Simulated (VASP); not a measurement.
# P (C2/c) in VASP: single point with RPBE

Aim: the single point of P with RPBE.

All numbers are computed with VASP 6.6.1; they aren't measurements. Logs are shortened: lines on timing, memory, paths and dates and some standing lists are left out, and cuts for length are marked.

**1. The cell of the first run**

The typed cell holds 2 atoms: a = 6.847 Å, b = 6.847 Å, c = 3.276 Å, α = 89.99°, β = 89.99°, γ = 157.56°.

**2. Single point, RPBE**

File INCAR:

```
SYSTEM = P
PREC = Accurate
ENCUT = 520
EDIFF = 1E-7
ISMEAR = -1
SIGMA = 0.1
LREAL = .False.
LASPH = .True.
NELM = 80
ALGO = Normal
ISIF = 2
LWAVE = .False.
LCHARG = .True.
GGA = RP
LELF = .True.
LVHAR = .True.
ISYM = 0
NBANDS = 12
```

File KPOINTS:

```
regular mesh
0
Gamma
  13 13 9
  0 0 0
```

File POSCAR:

```
P
1.0
   -4.5655020081      4.9322653388      1.3064689824
    4.9322653388     -4.5655020081      1.3064689824
    2.2728600954      2.2728600954     -0.6347412706
P
2
Direct
    0.9314846020      0.0685153980      0.0000000000
    0.8185153980      0.1814846020      0.5000000000
```

Potentials or basis: VASP PAW PBE potentials, release 64 (P).

On the command line:

```bash
cat potpaw_PBE.64/P/POTCAR > POTCAR
mpirun -np 1 vasp_std > vasp.out
```

OUTCAR:

```text
SYSTEM = P
   PREC = Accurate
   ENCUT = 520
   EDIFF = 1E-7
   ISMEAR = -1
   LREAL = .False.
   LASPH = .True.
   NELM = 80
   ISIF = 2
   GGA = RP
   ISYM = 0

 ion  position               nearest neighbor table
   1  0.931  0.069  0.000-   2 2.23   2 2.23
   2  0.819  0.181  0.500-   1 2.23   1 2.23

IMPORTANT INFORMATION: All symmetrisations will be switched off!
NOSYMM: (Re-)initialisation of all symmetry stuff for point group C_1.

----------------------------------------------------------------------------------------

                                     Primitive cell

  volume of cell :      58.6168

  direct lattice vectors                    reciprocal lattice vectors
    -4.565502008  4.932265339  1.306468982    -0.001219934  0.104067968  0.368274764
     4.932265339 -4.565502008  1.306468982     0.104067968 -0.001219934  0.368274764
     2.272860095  2.272860095 -0.634741271     0.211689033  0.211689033 -0.059427186

  length of vectors
     6.846744567  6.846744567  3.276382534     0.382698226  0.382698226  0.305214816

  position of ions in fractional coordinates (direct lattice)
     0.931484602  0.068515398  0.000000000
     0.818515398  0.181484602  0.500000000

  ion indices of the primitive-cell ions
   primitive index   ion index
                 1           1
                 2           2

----------------------------------------------------------------------------------------

 KPOINTS: regular mesh

Automatic generation of k-mesh.
 Grid dimensions read from file:
 generate k-points for:   13   13    9

 Generating k-lattice:

  Cartesian coordinates                     Fractional coordinates (reciprocal lattice)
    -0.000093841  0.008005228  0.028328828     0.076923077  0.000000000 -0.000000000
     0.008005228 -0.000093841  0.028328828     0.000000000  0.076923077 -0.000000000
     0.023521004  0.023521004 -0.006603021    -0.000000000 -0.000000000  0.111111111

  Length of vectors
     0.029438325  0.029438325  0.033912757

  Shift w.r.t. Gamma in fractional coordinates (k-lattice)
     0.000000000  0.000000000  0.000000000

 Subroutine IBZKPT returns following result:
 ===========================================

 Found    761 irreducible k-points:

 Following reciprocal coordinates:
            Coordinates               Weight
  0.000000  0.000000  0.000000      1.000000
  0.076923 -0.000000  0.000000      2.000000
  0.000000 -0.076923 -0.000000      2.000000
  0.153846 -0.000000  0.000000      2.000000
  0.000000 -0.153846 -0.000000      2.000000
  0.230769  0.000000  0.000000      2.000000
[... 16 lines left out ...]
  0.461538  0.076923  0.000000      2.000000
 -0.076923 -0.461538 -0.000000      2.000000
 [... further k-points ...]
   k-points           NKPTS =    761   k-points in BZ     NKDIM =    761   number of bands    NBANDS=     12
   number of dos      NEDOS =    301   number of ions     NIONS =      2
   total plane-waves  NPLWV =  69984
   dimension x,y,z NGX =    54 NGY =   54 NGZ =   24
   dimension x,y,z NGXF=   108 NGYF=  108 NGZF=   48
   ions per type =               2
   NGX,Y,Z   is equivalent  to a cutoff of  13.11, 13.11, 12.18 a.u.
   NGXF,Y,Z  is equivalent  to a cutoff of  26.22, 26.22, 24.36 a.u.
 SYSTEM =  P
   PREC   = accura    normal or accurate (medium, high low for compatibility)
   ISTART =      0    job   : 0-new  1-cont  2-samecut
   ICHARG =      2    charge: 1-file 2-atom 10-const
   ISPIN  =      1    spin polarized calculation?
   LNONCOLLINEAR =      F non collinear calculations
   LSORBIT =      F    spin-orbit coupling
   LASPH  =      T    aspherical Exc in radial PAW
   ENCUT  =  520.0 eV  38.22 Ry    6.18 a.u.  12.73 12.73  6.09*2*pi/ulx,y,z
   NELM   =     80;   NELMIN=  2; NELMDL= -5     # of ELM steps
   EDIFF  = 0.1E-06   stopping-criterion for ELM
   LREAL  =      F    real-space projection
   EDIFFG = 0.1E-05   stopping-criterion for IOM
   NSW    =      0    number of steps for IOM
   IBRION =     -1    ionic relax: 0-MD 1-quasi-New 2-CG
   NFREE  =      0    steps in history (QN), initial steepest desc. (CG)
   ISIF   =      2    stress and relaxation
   ISYM   =      0    0-nonsym 1-usesym 2-fastsym
   POTIM  = 0.5000    time-step for ionic-motion
   TEBEG  =    0.0;   TEEND  =   0.0 temperature during run
   PSTRESS=    0.0 pullay stress
   NELECT =      10.0000    total number of electrons
   NUPDOWN=      -1.0000    fix difference up-down
   EMIN   =  10.00;   EMAX   =-10.00  energy-range for DOS
   EFERMI =   0.00;   METHOD = LEGACY
   ISMEAR =    -1;   SIGMA  =   0.10  broadening in eV -4-tet -1-fermi 0-gaus
   EFERMI_NEDOS =   21; number of points for ismear=-14 and -15
   IALGO  =     38    algorithm
   IMIX   =      4    mixing-type and parameters
     AMIX     =   0.40;   BMIX     =  1.00
     AMIX_MAG =   1.60;   BMIX_MAG =  1.00
  volume/ion in A,a.u.               =      29.31       197.78
  Fermi-wavevector in a.u.,A,eV,Ry     =   0.907961  1.715798 11.216561  0.824394
  Thomas-Fermi vector in A             =   2.031831
   LORBIT       =      0    0 simple, 1 ext, 2 COOP (PROOUT), +10 PAW based schemes
   GGA     = RP    functional components
   LHFCALC =     F    Hartree Fock is set to
   AEXX    =    0.0000 exact exchange contribution
   IVDW    =     0    specifies the selected vdW correction
   LEPSILON=     F    determine dielectric tensor
   LRPA    =     F    only Hartree local field effects (RPA)
 non-spin polarized calculation
  energy-cutoff  :      520.00
  volume of cell :       58.62
 maximum number of plane-waves:      1601
 NGX is ok and might be reduce to    54

 number of electron      10.0000000 magnetization

 Free energy of the ion-electron system (eV)
  ---------------------------------------------------
  ext. energy  EPLUGINS =         0.00000000
  ---------------------------------------------------
  free energy    TOTEN  =        -9.82297375 eV

  energy without entropy =       -9.80303753  energy(sigma->0) =       -9.81300564

 E-fermi :   2.3422     XC(G=0):  -7.2538

 val. band max:        2.2506888918   @ k =   0.4615   0.3846   0.0000
 cond. band min:       2.3474403246   @ k =  -0.0769  -0.0769   0.1111
 fundamental gap:      0.0967514328
 Fermi energy:         2.3422425764

 k-point     1 :       0.0000    0.0000    0.0000
  band No.  band energies     occupation
      1     -12.4327      2.00000
      2      -6.4069      2.00000
      3      -0.7501      2.00000
      4      -0.5401      2.00000
      5       3.1462      0.00064
      6       5.5102      0.00000
      7       5.8440      0.00000
      8       7.3407      0.00000
      9       8.6656      0.00000
     10       9.8112      0.00000
     11      10.0199      0.00000
     12      13.3470      0.00000

 k-point     2 :       0.0769   -0.0000    0.0000
  band No.  band energies     occupation
      1     -12.3292      2.00000
      2      -6.2979      2.00000
      3      -0.6705      2.00000
      4      -0.4508      2.00000
      5       3.2290      0.00028
      6       4.2546      0.00000
      7       5.9269      0.00000
      8       7.6075      0.00000
      9       8.6395      0.00000
     10       9.1616      0.00000
     11      11.0994      0.00000
     12      13.4290      0.00000

 k-point     3 :       0.0000   -0.0769   -0.0000
  band No.  band energies     occupation
      1     -12.3292      2.00000
      2      -6.2979      2.00000
      3      -0.6705      2.00000
      4      -0.4508      2.00000
      5       3.2290      0.00028
      6       4.2546      0.00000
      7       5.9269      0.00000
      8       7.6075      0.00000
      9       8.6395      0.00000
     10       9.1616      0.00000
     11      11.0994      0.00000
     12      13.4290      0.00000

 k-point     4 :       0.1538   -0.0000    0.0000
  band No.  band energies     occupation
      1     -12.0228      2.00000
      2      -5.9730      2.00000
      3      -0.4389      2.00000
      4      -0.2176      2.00000
      5       2.2199      1.54520
      6       3.4506      0.00003
      7       6.1693      0.00000
      8       7.1797      0.00000
      9       7.8779      0.00000
     10       9.4018      0.00000
     11      12.7413      0.00000
     12      13.6333      0.00000

 k-point     5 :       0.0000   -0.1538   -0.0000
  band No.  band energies     occupation
      1     -12.0228      2.00000
      2      -5.9730      2.00000
      3      -0.4389      2.00000
      4      -0.2176      2.00000
      5       2.2199      1.54520
      6       3.4506      0.00003
      7       6.1693      0.00000
      8       7.1797      0.00000
      9       7.8779      0.00000
     10       9.4018      0.00000
     11      12.7413      0.00000
     12      13.6333      0.00000
[... 228 lines left out ...]
      1      -9.6442      2.00000
      2      -4.4366      2.00000
      3      -3.1367      2.00000
      4       0.2480      2.00000
      5       1.0664      1.99999
      6       2.0905      1.85072
      7       6.1483      0.00000
      8       7.8047      0.00000
      9       8.4286      0.00000
     10       9.6987      0.00000
     11      10.4115      0.00000
     12      10.9574      0.00000

 k-point    22 :      -0.0769   -0.3846    0.0000
  band No.  band energies     occupation
      1      -9.6442      2.00000
      2      -4.4366      2.00000
      3      -3.1367      2.00000
      4       0.2480      2.00000
      5       1.0664      1.99999
      6       2.0905      1.85072
      7       6.1483      0.00000
      8       7.8047      0.00000
      9       8.4286      0.00000
     10       9.6987      0.00000
     11      10.4115      0.00000
     12      10.9574      0.00000

 k-point    23 :       0.4615    0.0769    0.0000
  band No.  band energies     occupation
      1      -9.6439      2.00000
      2      -4.4367      2.00000
      3      -3.1444      2.00000
      4       0.2548      2.00000
      5       1.0665      1.99999
      6       2.1197      1.80496
      7       6.1337      0.00000
      8       7.8028      0.00000
      9       8.4386      0.00000
     10       9.6989      0.00000
     11       9.9705      0.00000
     12      11.1375      0.00000

 k-point    24 :      -0.0769   -0.4615   -0.0000
  band No.  band energies     occupation
      1      -9.6439      2.00000
      2      -4.4367      2.00000
      3      -3.1444      2.00000
      4       0.2548      2.00000
      5       1.0665      1.99999
      6       2.1197      1.80496
      7       6.1337      0.00000
      8       7.8028      0.00000
      9       8.4386      0.00000
     10       9.6989      0.00000
     11       9.9705      0.00000
     12      11.1375      0.00000

 [... further k-points ...]

------------------------ aborting loop because EDIFF is reached ----------------------------------------

  FORCE on cell =-STRESS in cart. coord.  units (eV):
  Direction    XX          YY          ZZ          XY          YZ          ZX
  --------------------------------------------------------------------------------------
  -------------------------------------------------------------------------------------
  Total       -0.1404419     -0.1404409     -0.0771864     -0.0013706      0.0088909      0.0088910
  in kB       -3.8387086     -3.8386808     -2.1097394     -0.0374636      0.2430148      0.2430175
  external PRESSURE =      -3.2623763 kB  Pullay stress =       0.0000000 kB

 VOLUME and BASIS-vectors are now :
 -----------------------------------------------------------------------------
  energy-cutoff  :      520.00
  volume of cell :       58.62
      direct lattice vectors                 reciprocal lattice vectors
    -4.565502008  4.932265339  1.306468982    -0.001219934  0.104067968  0.368274764
     4.932265339 -4.565502008  1.306468982     0.104067968 -0.001219934  0.368274764
     2.272860095  2.272860095 -0.634741271     0.211689033  0.211689033 -0.059427186

 POSITION                                       TOTAL-FORCE (eV/Angst)
 -----------------------------------------------------------------------------------
     -3.91476      4.28152      1.30647         0.065939     -0.065939     -0.000000
     -1.70537      4.34500      0.98910        -0.065939      0.065939      0.000000
 -----------------------------------------------------------------------------------
    total drift:                               -0.000000     -0.000000     -0.000000

  FREE ENERGIE OF THE ION-ELECTRON SYSTEM (eV)
  ---------------------------------------------------
  free  energy   TOTEN  =        -9.8229737532 eV

  energy  without entropy=       -9.8030375325  energy(sigma->0) =       -9.81300564
```

Run time: 19 min. Hardware: 1 thread of Intel Xeon Platinum 8375C at 2.90GHz (Ice Lake), shared host; peak memory 0.54 GiB.

What came out:

| Item | Value |
| --- | --- |
| Free energy | -9.8230 eV |
| Pressure | -0.3 GPa |
| Largest force | 0.093 eV/Å |
| Band gap on the k mesh | zero (bands 5 and 6 overlap by 4.07 eV) |

Forces in eV/Å, atoms in the order of the input:
```
P    0.066 -0.066  0.000
P   -0.066  0.066  0.000
```

Caveat: the PAW data sets were made with another functional, which shifts forces and pressure a little.

The gap in the log of VASP goes by the Fermi energy; the results here count the filled bands.